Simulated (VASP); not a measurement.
# Ga16As16H (a cell with a defect) in VASP: single point with PBE

Aim: the single point of Ga16As16H (a cell with a defect) with PBE.

All numbers are computed with VASP 6.6.1; they aren't measurements. Logs are shortened: lines on timing, memory, paths and dates and some standing lists are left out, and cuts for length are marked.

## Step 1: The cell of the first run

The cell holds a defect, 33 atoms: a = 9.812 Å, b = 9.812 Å, c = 9.812 Å, α = 109.47°, β = 109.47°, γ = 109.47°.

## Step 2: Single point, PBE

INCAR reads:

```
SYSTEM = Ga16As16H
ALGO     = Normal         ! electronic algorithm
EDIFF    = 1E-6           ! SCF threshold, eV
ENCUT    = 400            ! plane-wave cutoff, eV
GGA      = PE             ! functional
GGA_COMPAT= .FALSE.      
ISIF     = 2              ! what is computed and relaxed
ISMEAR   = -1             ! smearing method
LASPH    = .TRUE.         ! aspherical terms in the spheres
LCHARG   = .FALSE.        ! write CHGCAR
LREAL    = Auto         
LWAVE    = .FALSE.        ! write WAVECAR
NBANDS   = 166            ! bands
NELECT   = 290.0        
NELM     = 120            ! most SCF steps
PREC     = Accurate       ! precision mode
SIGMA    = 0.01           ! smearing width, eV
```

KPOINTS reads:

```
k-points
0
G
  1 1 1
  0 0 0
```

POSCAR reads:

```
Ga16As16H
1.0
   -5.6649742000      5.6649742000     -5.6649742000
    5.6649742000      5.6649742000      5.6649742000
    5.6649742000     -5.6649742000     -5.6649742000
Ga As H
16 16 1
Direct
    0.0143048313      0.0066492801      0.0023030114
   -0.0179255009      0.2446245916      0.7412839585
    0.0170943409      0.5023919615      0.5015878978
   -0.0023897726      0.7582148388      0.2588801728
    0.2498108464      0.0047460057      0.7467310266
    0.2472283104      0.2509390069      0.5011136679
    0.2489277003      0.5043647860      0.2545089261
    0.2381867864      0.7650798304      0.0012039772
    0.5127899788      0.0003689337      0.5001122512
    0.5015854265      0.2545715919      0.2549598549
    0.6447481261      0.5023382984      0.0026933927
    0.4979137416      0.7532784527      0.7538776611
    0.7462871587     -0.0001609010      0.2448593676
    0.7433590783      0.2470493158      0.0033039868
    0.7419377126      0.5024761631      0.7403596825
    0.7511725296      0.7528350262      0.5052757345
    0.0011704378      0.0053258848      0.7487667817
   -0.0047750438      0.2456106508      0.4979598142
   -0.0020546431      0.5029540117      0.2480200175
   -0.0128110027      0.7512512590      0.0011599347
    0.2610590883      0.0039485617      0.4994946844
    0.2543828002      0.2583964990      0.2566956969
    0.2228506177      0.5062537619     -0.0052705447
    0.2512097054      0.7590453810      0.7555404224
    0.4983540790      0.0022517313      0.2473223973
    0.4931091301      0.2466088019      0.0024231355
    0.4936732986      0.5017480927      0.7452446121
    0.5001562937      0.7487048220      0.5037516323
    0.7587936588      0.0010072420     -0.0013259548
    0.7431025899      0.2556311730      0.7540002565
    0.7628777903      0.5033070583      0.4979098581
    0.7476127605      0.7578796211      0.2587047087
    0.3753177729      0.5143568880     -0.0153866544
```

Potentials or basis: VASP PAW PBE potentials, release 64 (Ga_d, As, H).

Run with:

```sh
$ cat potpaw_PBE.64/Ga_d/POTCAR potpaw_PBE.64/As/POTCAR potpaw_PBE.64/H/POTCAR > POTCAR
$ mpirun -np 1 vasp_gam > vasp.out
```

OUTCAR:

```text
SYSTEM = Ga16As16H
   EDIFF = 1E-6
   ENCUT = 400
   GGA = PE
   ISIF = 2
   ISMEAR = -1
   LASPH = .TRUE.
   LREAL = Auto
   NELECT = 290.0
   NELM = 120
   PREC = Accurate

 ion  position               nearest neighbor table
   1  0.014  0.007  0.002-  20 2.43  17 2.44  22 2.44  29 2.48
   2  0.982  0.245  0.741-  30 2.42  18 2.44  17 2.44  23 2.48
   3  0.017  0.502  0.502-  19 2.43  18 2.44  24 2.44  31 2.49
   4  0.998  0.758  0.259-  32 2.45  21 2.46  19 2.47  20 2.47
   5  0.250  0.005  0.747-  26 2.43  24 2.45  17 2.45  21 2.46
   6  0.247  0.251  0.501-  27 2.43  18 2.45  22 2.45  21 2.47
   7  0.249  0.504  0.255-  28 2.44  19 2.44  22 2.44  23 2.48
   8  0.238  0.765  0.001-  20 2.42  24 2.44  25 2.44  23 2.47
   9  0.513  0.000  0.500-  30 2.43  25 2.44  28 2.44  21 2.48
  10  0.502  0.255  0.255-  26 2.43  25 2.44  22 2.44  31 2.47
  11  0.645  0.502  0.003-  26 2.45  32 2.46  27 2.46
  12  0.498  0.753  0.754-  27 2.43  24 2.45  28 2.45  29 2.47
  13  0.746  1.000  0.245-  32 2.43  18 2.45  25 2.45  29 2.46
  14  0.743  0.247  0.003-  26 2.45  29 2.46  19 2.47  30 2.47
  15  0.742  0.502  0.740-  27 2.45  31 2.46  20 2.47  30 2.47
  16  0.751  0.753  0.505-  32 2.43  17 2.44  28 2.44  31 2.47
  17  0.001  0.005  0.749-   2 2.44  16 2.44   1 2.44   5 2.45
[... 13 lines left out ...]
  31  0.763  0.503  0.498-  15 2.46  10 2.47  16 2.47   3 2.49
  32  0.748  0.758  0.259-  16 2.43  13 2.43   4 2.45  11 2.46
  33  0.375  0.514  0.985-  23 1.51

  LATTYP: Found a body centered cubic cell.
 ALAT       =    11.3299484000

  Lattice vectors:

 A1 = (  -5.6649742000,   5.6649742000,  -5.6649742000)
 A2 = (   5.6649742000,   5.6649742000,   5.6649742000)
 A3 = (   5.6649742000,  -5.6649742000,  -5.6649742000)

Analysis of symmetry for initial positions (statically):
=====================================================================
 Subroutine PRICEL returns:
 Original cell was already a primitive cell.

 Routine SETGRP: Setting up the symmetry group for a
 body centered cubic supercell.

 Subroutine GETGRP returns: Found  1 space group operations
 (whereof  1 operations were pure point group operations)
 out of a pool of 48 trial point group operations.

The static configuration has the point symmetry C_1 .

Analysis of symmetry for dynamics (positions and initial velocities):
=====================================================================
 Subroutine PRICEL returns:
 Original cell was already a primitive cell.
[... 150 lines left out ...]
   IBRION =     -1    ionic relax: 0-MD 1-quasi-New 2-CG
   NFREE  =      0    steps in history (QN), initial steepest desc. (CG)
   ISIF   =      2    stress and relaxation
   ISYM   =      2    0-nonsym 1-usesym 2-fastsym
   POTIM  = 0.5000    time-step for ionic-motion
   TEBEG  =    0.0;   TEEND  =   0.0 temperature during run
   PSTRESS=    0.0 pullay stress
   NELECT =     290.0000    total number of electrons
   NUPDOWN=      -1.0000    fix difference up-down
   EMIN   =  10.00;   EMAX   =-10.00  energy-range for DOS
   EFERMI =   0.00;   METHOD = LEGACY
   ISMEAR =    -1;   SIGMA  =   0.01  broadening in eV -4-tet -1-fermi 0-gaus
   EFERMI_NEDOS =   21; number of points for ismear=-14 and -15
   IALGO  =     38    algorithm
   IMIX   =      4    mixing-type and parameters
     AMIX     =   0.40;   BMIX     =  1.00
     AMIX_MAG =   1.60;   BMIX_MAG =  1.00
  volume/ion in A,a.u.               =      22.04       148.71
  Fermi-wavevector in a.u.,A,eV,Ry     =   1.205007  2.277133 19.756228  1.452042
  Thomas-Fermi vector in A             =   2.340716
   LORBIT       =      0    0 simple, 1 ext, 2 COOP (PROOUT), +10 PAW based schemes
   GGA     = PE    functional components
   LHFCALC =     F    Hartree Fock is set to
   AEXX    =    0.0000 exact exchange contribution
   IVDW    =     0    specifies the selected vdW correction
   LEPSILON=     F    determine dielectric tensor
   LRPA    =     F    only Hartree local field effects (RPA)
 non-spin polarized calculation
  energy-cutoff  :      400.00
  volume of cell :      727.20
 maximum number of plane-waves:      6558
 NGX is ok and might be reduce to    64
   NGX = 31   NGY = 31   NGZ = 31

 number of electron     289.9999998 magnetization

 Free energy of the ion-electron system (eV)
  ---------------------------------------------------
  ext. energy  EPLUGINS =         0.00000000
  ---------------------------------------------------
  free energy    TOTEN  =      -125.35988886 eV

  energy without entropy =     -125.35988886  energy(sigma->0) =     -125.35988886

 E-fermi :   4.2080     XC(G=0):  -9.5901

 val. band max:        3.9169510685   @ k =   0.0000   0.0000   0.0000
 cond. band min:       4.7175729090   @ k =   0.0000   0.0000   0.0000
 fundamental gap:      0.8006218405
 Fermi energy:         4.2080296137

 k-point     1 :       0.0000    0.0000    0.0000
  band No.  band energies     occupation
      1     -11.0295      2.00000
      2     -11.0287      2.00000
      3     -11.0219      2.00000
      4     -11.0104      2.00000
      5     -11.0066      2.00000
      6     -10.9982      2.00000
[... 149 lines left out ...]
    156       6.5280      0.00000
    157       6.5709      0.00000
 [bands above 157 left out]

------------------------ aborting loop because EDIFF is reached ----------------------------------------

  FORCE on cell =-STRESS in cart. coord.  units (eV):
  Direction    XX          YY          ZZ          XY          YZ          ZX
  --------------------------------------------------------------------------------------
  -------------------------------------------------------------------------------------
  Total       31.2435071     30.8729129     31.4047522     -0.2318311     -0.2258799      0.4414407
  in kB       68.8361480     68.0196496     69.1914056     -0.5107736     -0.4976619      0.9725885
  external PRESSURE =      68.6824011 kB  Pullay stress =       0.0000000 kB

 VOLUME and BASIS-vectors are now :
 -----------------------------------------------------------------------------
  energy-cutoff  :      400.00
  volume of cell :      727.20
      direct lattice vectors                 reciprocal lattice vectors
    -5.664974200  5.664974200 -5.664974200     0.000000000  0.088261655 -0.088261655
     5.664974200  5.664974200  5.664974200     0.088261655  0.088261655  0.000000000
     5.664974200 -5.664974200 -5.664974200     0.088261655  0.000000000 -0.088261655

 POSITION                                       TOTAL-FORCE (eV/Angst)
 -----------------------------------------------------------------------------------
     -0.03032      0.10566     -0.05642         0.008566     -0.016216      0.014799
      0.02172      2.74986     -8.37699        -0.025493      0.011036     -0.022766
      5.59068      0.10139     -0.09228         0.023196     -0.014337      0.027452
      0.11038      8.48015     -2.82272         0.010513      0.025416     -0.021797
      2.84193     -2.78815     -5.61850         0.008230     -0.016125     -0.016378
      2.85982     -0.01669     -2.81777         0.009346      0.010788      0.011569
[... 25 lines left out ...]
      1.52372      7.06302     -1.40739        -0.003450      0.011099      0.000140
      6.36546     -0.53783     -4.79016        -0.058628      0.005405     -0.082021
 -----------------------------------------------------------------------------------
    total drift:                                0.053107      0.001321      0.045066

  FREE ENERGIE OF THE ION-ELECTRON SYSTEM (eV)
  ---------------------------------------------------
  free  energy   TOTEN  =      -125.3598888626 eV

  energy  without entropy=     -125.3598888626  energy(sigma->0) =     -125.35988886
```

OSZICAR:

```text
N       E                     dE             d eps       ncg     rms          rms(c)
DAV:   1     0.433526864134E+04    0.43353E+04   -0.10982E+05   380   0.248E+03
DAV:   2     0.946523205584E+03   -0.33887E+04   -0.32857E+04   356   0.726E+02
DAV:   3     0.417316336483E+01   -0.94235E+03   -0.90124E+03   408   0.238E+02
DAV:   4    -0.122564319502E+03   -0.12674E+03   -0.12394E+03   424   0.818E+01
DAV:   5    -0.128574324857E+03   -0.60100E+01   -0.58980E+01   416   0.196E+01    0.126E+01
DAV:   6    -0.125762999588E+03    0.28113E+01   -0.69665E+00   456   0.156E+01    0.721E+00
DAV:   7    -0.125343670170E+03    0.41933E+00   -0.46510E+00   392   0.696E+00    0.218E+00
DAV:   8    -0.125327764431E+03    0.15906E-01   -0.76009E-01   360   0.106E+01    0.940E-01
DAV:   9    -0.125359131094E+03   -0.31367E-01   -0.26417E-01   392   0.255E+00    0.328E-01
DAV:  10    -0.125357043877E+03    0.20872E-02   -0.57318E-02   408   0.195E+00    0.156E-01
DAV:  11    -0.125358971776E+03   -0.19279E-02   -0.13382E-02   376   0.113E+00    0.930E-02
DAV:  12    -0.125359552164E+03   -0.58039E-03   -0.46950E-03   408   0.610E-01    0.398E-02
DAV:  13    -0.125359850551E+03   -0.29839E-03   -0.18374E-03   384   0.261E-01    0.335E-02
DAV:  14    -0.125359869594E+03   -0.19043E-04   -0.43346E-04   376   0.165E-01    0.191E-02
DAV:  15    -0.125359877953E+03   -0.83593E-05   -0.14597E-04   416   0.127E-01    0.870E-03
DAV:  16    -0.125359886285E+03   -0.83316E-05   -0.86912E-05   408   0.536E-02    0.368E-03
DAV:  17    -0.125359888029E+03   -0.17445E-05   -0.17402E-05   320   0.357E-02    0.218E-03
DAV:  18    -0.125359888863E+03   -0.83358E-06   -0.75144E-06   312   0.153E-02
   1 F= -.12535989E+03 E0= -.12535989E+03  d E =-.197276E-12
```

Run time: 4.8 min. Hardware: 1 thread of Intel Xeon (Emerald Rapids), shared host; peak memory 0.57 GiB.

What came out:

* Free energy: -125.3599 eV
* Largest force: 0.108 eV/Å

Forces on the atoms (eV/Å):
```
Ga   0.009 -0.016  0.015
Ga  -0.025  0.011 -0.023
Ga   0.023 -0.014  0.027
Ga   0.011  0.025 -0.022
Ga   0.008 -0.016 -0.016
Ga   0.009  0.011  0.012
Ga   0.010 -0.017  0.005
Ga  -0.013  0.009 -0.014
Ga   0.013 -0.006  0.019
Ga  -0.008  0.003  0.013
Ga  -0.019  0.018  0.006
Ga  -0.013 -0.001  0.005
Ga   0.016 -0.007 -0.016
Ga  -0.017 -0.014 -0.007
Ga  -0.010  0.006  0.004
Ga   0.000  0.004  0.027
As   0.002  0.008  0.006
As  -0.005  0.005 -0.003
As   0.009 -0.015  0.000
As  -0.011  0.012 -0.009
As   0.003  0.004  0.007
As   0.002  0.006  0.000
As   0.071 -0.079  0.018
As   0.000  0.015  0.004
As  -0.005  0.003  0.007
As   0.007 -0.013  0.004
As   0.001  0.009  0.016
As   0.000  0.000  0.007
As   0.003  0.012  0.001
As  -0.002  0.013 -0.013
As  -0.006  0.008  0.001
As  -0.003  0.011  0.000
H   -0.059  0.005 -0.082
```

Caveat: the k points lie up to 0.78 Å⁻¹ apart; the cell carries a net charge on a neutralising background, which shifts energy and pressure; the cell is charged against a uniform background, so pressure and absolute levels hang on convention.
